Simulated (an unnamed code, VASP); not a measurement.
C in VASP and in the unnamed code

Contents of INCAR:

```
PREC = Accurate
ENCUT = 520
EDIFF = 1E-6
ISMEAR = 0
SIGMA = 0.05
LREAL = False
LASPH = True
NELM = 60
ALGO = Normal
ISIF = 2
LWAVE = False
LCHARG = True
GGA = CA
LELF = True
LVHAR = True
NBANDS = 26
```

Contents of KPOINTS:

```
regular mesh
0
Gamma
  12 12 4
```

POSCAR

```
C
1.0
    2.5767618147      0.0000000000      0.0000000000
   -1.2883809073      2.2315411910      0.0000000000
    0.0000000000      0.0000000000      7.6392674604
C
8
Direct
    0.0000000000      0.0000000000      0.0870930396
    0.0000000000      0.0000000000      0.5870930396
    0.0000000000      0.0000000000      0.4129069604
    0.0000000000      0.0000000000      0.9129069604
    0.3333333333      0.6666666667      0.1600876728
    0.6666666667      0.3333333333      0.6600876728
    0.3333333333      0.6666666667      0.3399123272
    0.6666666667      0.3333333333      0.8399123272
```

Input for the unnamed code:

```yaml
crystal:
  lattice:
    - [2.5767618147, 0.0, 0.0]
    - [-1.2883809073, 2.231541191, 0.0]
    - [0.0, 0.0, 7.6392674604]
  atoms:
    - { symbol: C, position: [0.0, 0.0, 0.0870930396] }
    - { symbol: C, position: [0.0, 0.0, 0.5870930396] }
    - { symbol: C, position: [0.0, 0.0, 0.4129069604] }
    - { symbol: C, position: [0.0, 0.0, 0.9129069604] }
    - { symbol: C, position: [0.3333333333, 0.6666666667, 0.1600876728] }
    - { symbol: C, position: [0.6666666667, 0.3333333333, 0.6600876728] }
    - { symbol: C, position: [0.3333333333, 0.6666666667, 0.3399123272] }
    - { symbol: C, position: [0.6666666667, 0.3333333333, 0.8399123272] }
basis:
  ecutwfc: 520.0
kpoints:
  mp_grid: { grid: [12, 12, 4] }
hamiltonian:
  xc: lda
  pseudopotentials: { kind: paw, paw: { folder: soft_1 } }
scf:
  occupations: { method: gaussian, width: 0.05 }
output:
  forces: true
  stress: true
  eigenvalues: true
```

Change from the starting cell: mode 21 frozen in at -0.048 Å, strain +e along z and -e/2 along x and y -0.0700.

Alike in both runs: task single point; functional LDA; k mesh 12 × 12 × 4; occupations gaussian, width 0.05 eV; no spin polarisation.

|  | VASP | unnamed code |
| --- | --- | --- |
| version | VASP 6.6.1 | unnamed code |
| potentials or method | VASP PAW LDA potentials, release 64 (C), cutoff 520 eV | scalar-relativistic, plane waves, PAW |
| valence electrons in the cell | 32 | 32 |

VASP gave:

```
gap on the k mesh at the Fermi level (eV)                     : 2.50
least direct gap on the mesh (eV)                             : 2.54
pressure (GPa)                                                : 23.0
traceless stress, the component that is largest in VASP (GPa) : 125.50
rms of the force components (eV/Å)                            : 3.515
```

Question: What did the unnamed code give for the same quantities?

Answer: gap on the k mesh at the Fermi level (eV): 2.51; least direct gap on the mesh (eV): 2.55; pressure (GPa): 21.4; traceless stress, the component that is largest in VASP (GPa): 124.92; rms of the force components (eV/Å): 3.496.

LDA's correlation is that of Perdew and Zunger in VASP and of Perdew and Wang (1992) in the unnamed code. Atom by atom the forces differ by 0.019 eV/Å (rms over components).

How long it took:

- unnamed code: 4.7 s of wall time on 2 threads of an Arm Neoverse N1, started by `dft run input.yaml --threads 2 --pin off --max-ram 4096MiB --backend cpu --events-out ev --progress --plain --runs-dir out`.

Each run was timed once on a host shared with other jobs, which can slow it. A time includes anything else that the run computed. The unnamed code was a development build. These times show the scale of the cost.
